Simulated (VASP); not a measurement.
# MgI2 in VASP: single point with PBE+D3(BJ)

Aim: the single point of MgI2 with PBE+D3(BJ).

Everything below comes from runs of VASP 6.6.1. Logs are shortened: lines on timing, memory, paths and dates and some standing lists are left out, and cuts for length are marked.

### 1 The cell of the first run

The cell holds a slab with vacuum, 3 atoms: a = 4.131 Å, b = 4.131 Å, c = 28.620 Å, α = 90.00°, β = 90.00°, γ = 120.00°.

### 2 Single point, PBE+D3(BJ)

INCAR

```
PREC = Accurate ; ENCUT = 520
EDIFF = 1E-6 ; ISMEAR = 0
SIGMA = 0.04 ; LREAL = F
LASPH = T ; NELM = 120
ALGO = Normal ; ISIF = 2
LWAVE = F ; LCHARG = F
LDIPOL = T ; IDIPOL = 3
DIPOL = 0.5 0.5 0.323 ; GGA = PE
IVDW = 12 ; NBANDS = 15
GGA_COMPAT = F ; NELMDL = -8
```

KPOINTS

```
regular mesh
0
Gamma
  12 12 1
```

POSCAR

```
MgI2
1.0
    4.1313930608      0.0000000000      0.0000000000
   -2.0656965304      3.5778913437      0.0000000000
    0.0000000000      0.0000000000     28.6200000000
I Mg
2 1
Direct
    0.3333333333      0.6666666667      0.2638513530
    0.6666666667      0.3333333333      0.3811290713
    0.0000000000      0.0000000000      0.3225564408
```

Potentials or basis: VASP PAW PBE potentials, release 64 (I, Mg).

On the command line:

```
cat potpaw_PBE.64/I/POTCAR potpaw_PBE.64/Mg/POTCAR > POTCAR
mpirun -np 1 vasp_std > vasp.out
```

OUTCAR:

```text
PREC = Accurate
   ENCUT = 520
   EDIFF = 1E-6
   ISMEAR = 0
   LREAL = F
   LASPH = T
   NELM = 120
   ISIF = 2
   GGA = PE
   IVDW = 12
   NELMDL = -8
 IVDW          = 12

 ion  position               nearest neighbor table
   1  0.333  0.667  0.264-   3 2.92   3 2.92   3 2.92
   2  0.667  0.333  0.381-   3 2.92   3 2.92   3 2.92
   3  0.000  0.000  0.323-   2 2.92   2 2.92   2 2.92   1 2.92   1 2.92   1 2.92

  LATTYP: Found a hexagonal cell.
 ALAT       =     4.1313930608
 C/A-ratio  =     6.9274454352

  Lattice vectors:

 A1 = (   4.1313930608,   0.0000000000,   0.0000000000)
 A2 = (  -2.0656965304,   3.5778913437,   0.0000000000)
 A3 = (   0.0000000000,   0.0000000000,  28.6200000000)

Analysis of symmetry for initial positions (statically):
=====================================================================
 Subroutine PRICEL returns:
 Original cell was already a primitive cell.

 Routine SETGRP: Setting up the symmetry group for a
 hexagonal supercell.

 Subroutine GETGRP returns: Found  6 space group operations
 (whereof  6 operations were pure point group operations)
 out of a pool of 24 trial point group operations.

The static configuration has the point symmetry C_3v.

Analysis of symmetry for dynamics (positions and initial velocities):
=====================================================================
 Subroutine PRICEL returns:
 Original cell was already a primitive cell.

 Routine SETGRP: Setting up the symmetry group for a
 hexagonal supercell.

 Subroutine GETGRP returns: Found  6 space group operations
 (whereof  6 operations were pure point group operations)
 out of a pool of 24 trial point group operations.

The dynamic configuration has the point symmetry C_3v.

 Subroutine INISYM returns: Found  6 space group operations
 (whereof  6 operations are pure point group operations),
 and found     1 'primitive' translations

----------------------------------------------------------------------------------------

                                     Primitive cell

  volume of cell :     423.0516

  direct lattice vectors                    reciprocal lattice vectors
     4.131393061  0.000000000  0.000000000     0.242049107  0.139747117  0.000000000
    -2.065696530  3.577891344  0.000000000     0.000000000  0.279494234  0.000000000
     0.000000000  0.000000000 28.620000000     0.000000000  0.000000000  0.034940601

  length of vectors
     4.131393061  4.131393061 28.620000000     0.279494234  0.279494234  0.034940601

  position of ions in fractional coordinates (direct lattice)
     0.333333333  0.666666667  0.263851353
     0.666666667  0.333333333  0.381129071
     0.000000000  0.000000000  0.322556441

  ion indices of the primitive-cell ions
   primitive index   ion index
                 1           1
                 2           2
                 3           3

----------------------------------------------------------------------------------------

 KPOINTS: regular mesh

Automatic generation of k-mesh.
 Grid dimensions read from file:
 generate k-points for:   12   12    1

 Generating k-lattice:

  Cartesian coordinates                     Fractional coordinates (reciprocal lattice)
     0.020170759  0.011645593  0.000000000     0.083333333 -0.000000000  0.000000000
     0.000000000  0.023291186  0.000000000     0.000000000  0.083333333  0.000000000
     0.000000000  0.000000000  0.034940601     0.000000000  0.000000000  1.000000000

  Length of vectors
     0.023291186  0.023291186  0.034940601

  Shift w.r.t. Gamma in fractional coordinates (k-lattice)
     0.000000000  0.000000000  0.000000000

 Subroutine IBZKPT returns following result:
 ===========================================

 Found     19 irreducible k-points:

 Following reciprocal coordinates:
            Coordinates               Weight
  0.000000  0.000000  0.000000      1.000000
  0.083333  0.000000  0.000000      6.000000
  0.166667 -0.000000  0.000000      6.000000
  0.250000  0.000000  0.000000      6.000000
  0.333333  0.000000  0.000000      6.000000
  0.416667 -0.000000  0.000000      6.000000
[... 11 lines left out ...]
  0.333333  0.250000  0.000000     12.000000
  0.333333  0.333333  0.000000      2.000000
   k-points           NKPTS =     19   k-points in BZ     NKDIM =     19   number of bands    NBANDS=     15
   number of dos      NEDOS =    301   number of ions     NIONS =      3
   total plane-waves  NPLWV = 221184
   dimension x,y,z NGX =    32 NGY =   32 NGZ =  216
   dimension x,y,z NGXF=    64 NGYF=   64 NGZF=  432
   ions per type =               2   1
   NGX,Y,Z   is equivalent  to a cutoff of  12.88, 12.88, 12.55 a.u.
   NGXF,Y,Z  is equivalent  to a cutoff of  25.75, 25.75, 25.09 a.u.
 SYSTEM =  unknown system
   PREC   = accura    normal or accurate (medium, high low for compatibility)
   ISTART =      0    job   : 0-new  1-cont  2-samecut
   ICHARG =      2    charge: 1-file 2-atom 10-const
   ISPIN  =      1    spin polarized calculation?
   LNONCOLLINEAR =      F non collinear calculations
   LSORBIT =      F    spin-orbit coupling
   LASPH  =      T    aspherical Exc in radial PAW
   ENCUT  =  520.0 eV  38.22 Ry    6.18 a.u.   7.68  7.68 53.21*2*pi/ulx,y,z
   NELM   =    120;   NELMIN=  2; NELMDL= -8     # of ELM steps
   EDIFF  = 0.1E-05   stopping-criterion for ELM
   LREAL  =      F    real-space projection
   EDIFFG = 0.1E-04   stopping-criterion for IOM
   NSW    =      0    number of steps for IOM
   IBRION =     -1    ionic relax: 0-MD 1-quasi-New 2-CG
   NFREE  =      0    steps in history (QN), initial steepest desc. (CG)
   ISIF   =      2    stress and relaxation
   ISYM   =      2    0-nonsym 1-usesym 2-fastsym
   POTIM  = 0.5000    time-step for ionic-motion
   TEBEG  =    0.0;   TEEND  =   0.0 temperature during run
   PSTRESS=    0.0 pullay stress
   NELECT =      16.0000    total number of electrons
   NUPDOWN=      -1.0000    fix difference up-down
   EMIN   =  10.00;   EMAX   =-10.00  energy-range for DOS
   EFERMI =   0.00;   METHOD = LEGACY
   ISMEAR =     0;   SIGMA  =   0.04  broadening in eV -4-tet -1-fermi 0-gaus
   EFERMI_NEDOS =   21; number of points for ismear=-14 and -15
   IALGO  =     38    algorithm
   IMIX   =      4    mixing-type and parameters
     AMIX     =   0.40;   BMIX     =  1.00
     AMIX_MAG =   1.60;   BMIX_MAG =  1.00
  volume/ion in A,a.u.               =     141.02       951.63
  Fermi-wavevector in a.u.,A,eV,Ry     =   0.549520  1.038443  4.108586  0.301973
  Thomas-Fermi vector in A             =   1.580687
   LORBIT       =      0    0 simple, 1 ext, 2 COOP (PROOUT), +10 PAW based schemes
   GGA     = PE    functional components
   LHFCALC =     F    Hartree Fock is set to
   AEXX    =    0.0000 exact exchange contribution
   IVDW    =    12    specifies the selected vdW correction
   LEPSILON=     F    determine dielectric tensor
   LRPA    =     F    only Hartree local field effects (RPA)
 non-spin polarized calculation
 Gauss-broadening in eV      SIGMA  =   0.04
  energy-cutoff  :      520.00
  volume of cell :      423.05
 maximum number of plane-waves:     11465
 NGX is ok and might be reduce to    32
   NGX = 15   NGY = 15   NGZ =107

 number of electron      16.0000001 magnetization

 dipolmoment           0.000000      0.000000     -0.000772 electrons x Angstroem

 Free energy of the ion-electron system (eV)
  ---------------------------------------------------
  ext. energy  EPLUGINS =         0.00000000
  ---------------------------------------------------
  free energy    TOTEN  =        -7.72113007 eV

  energy without entropy =       -7.72113007  energy(sigma->0) =       -7.72113007

 E-fermi :  -4.0803     XC(G=0):  -2.3341

 val. band max:       -4.2667315224   @ k =   0.0000   0.0000   0.0000
 cond. band min:      -0.6371297301   @ k =   0.5000   0.0000   0.0000
 fundamental gap:      3.6296017924
 Fermi energy:        -4.0803182260

 k-point     1 :       0.0000    0.0000    0.0000
  band No.  band energies     occupation
      1     -16.1952      2.00000
      2     -15.6667      2.00000
      3      -7.3392      2.00000
      4      -5.0011      2.00000
      5      -4.5419      2.00000
      6      -4.5419      2.00000
      7      -4.2667      2.00000
      8      -4.2667      2.00000
      9      -0.1830      0.00000
     10       0.6688      0.00000
     11       1.6754      0.00000
     12       1.7355      0.00000
     13       2.1785      0.00000
     14       2.4830      0.00000
     15       2.4830      0.00000

 k-point     2 :       0.0833    0.0000    0.0000
  band No.  band energies     occupation
      1     -16.1591      2.00000
      2     -15.6438      2.00000
      3      -7.3051      2.00000
      4      -5.0706      2.00000
      5      -4.7627      2.00000
      6      -4.6332      2.00000
      7      -4.5133      2.00000
      8      -4.2833      2.00000
      9       0.0737      0.00000
     10       0.9679      0.00000
     11       1.7086      0.00000
     12       1.7205      0.00000
     13       2.1882      0.00000
     14       2.4574      0.00000
     15       2.5717      0.00000
[... 275 lines left out ...]
      3      -7.5151      2.00000
      4      -6.8749      2.00000
      5      -6.5327      2.00000
      6      -6.0207      2.00000
      7      -5.2084      2.00000
      8      -4.9561      2.00000
      9       0.1396      0.00000
     10       1.9555      0.00000
     11       2.2946      0.00000
     12       3.0225      0.00000
     13       3.4289      0.00000
     14       4.1038      0.00000
     15       4.1210      0.00000

 k-point    19 :       0.3333    0.3333    0.0000
  band No.  band energies     occupation
      1     -15.3753      2.00000
      2     -15.3634      2.00000
      3      -7.4384      2.00000
      4      -6.7542      2.00000
      5      -6.7461      2.00000
      6      -6.2578      2.00000
      7      -5.0822      2.00000
      8      -5.0785      2.00000
      9       0.1525      0.00000
     10       2.1275      0.00000
     11       2.1320      0.00000
     12       3.7557      0.00000
     13       3.7628      0.00000
     14       4.1356      0.00000
     15       4.1445      0.00000

------------------------ aborting loop because EDIFF is reached ----------------------------------------

 vacuum level on the upper side and lower side of the slab       (xc-potential included)        -0.011        -0.002

 Edisp (eV)   -0.70592

 E8    (eV) :    -0.3339

  FORCE on cell =-STRESS in cart. coord.  units (eV):
  Direction    XX          YY          ZZ          XY          YZ          ZX
  --------------------------------------------------------------------------------------
  -------------------------------------------------------------------------------------
  Total      -0.01341    -0.01341     0.02833    -0.00000     0.00000     0.00000
  in kB      -0.05078    -0.05078     0.10730    -0.00000     0.00000     0.00000
  external pressure =        0.00 kB  Pullay stress =        0.00 kB

 VOLUME and BASIS-vectors are now :
 -----------------------------------------------------------------------------
  energy-cutoff  :      520.00
  volume of cell :      423.05
      direct lattice vectors                 reciprocal lattice vectors
     4.131393061  0.000000000  0.000000000     0.242049107  0.139747117  0.000000000
    -2.065696530  3.577891344  0.000000000     0.000000000  0.279494234  0.000000000
     0.000000000  0.000000000 28.620000000     0.000000000  0.000000000  0.034940601

 POSITION                                       TOTAL-FORCE (eV/Angst)
 -----------------------------------------------------------------------------------
     -0.00000      2.38526      7.55143        -0.000000      0.000000     -0.002611
      2.06570      1.19263     10.90791         0.000000     -0.000000      0.015725
      0.00000      0.00000      9.23157         0.000000      0.000000     -0.013114
 -----------------------------------------------------------------------------------
    total drift:                               -0.000000      0.000000      0.000036

  FREE ENERGIE OF THE ION-ELECTRON SYSTEM (eV)
  ---------------------------------------------------
  free  energy   TOTEN  =        -8.4270517992 eV

  energy  without entropy=       -8.4270517992  energy(sigma->0) =       -8.42705180

 vacuum level on the upper side and lower side of the slab         2.068         2.078
```

Wall time 4.4 min (1 thread of Intel Xeon (Emerald Rapids), shared host); peak memory 0.57 GiB.

Results:

- Free energy: -8.4271 eV
- Largest force: 0.016 eV/Å
- Band gap on the k mesh: 3.63 eV (least direct gap 4.08 eV)
- Dispersion energy per atom: -0.235 eV

Forces on the atoms (eV/Å):
```
I    0.000  0.000 -0.003
I    0.000  0.000  0.016
Mg   0.000  0.000 -0.013
```

Caveat: spin-orbit coupling is left out, which moves the levels of the heavy elements.
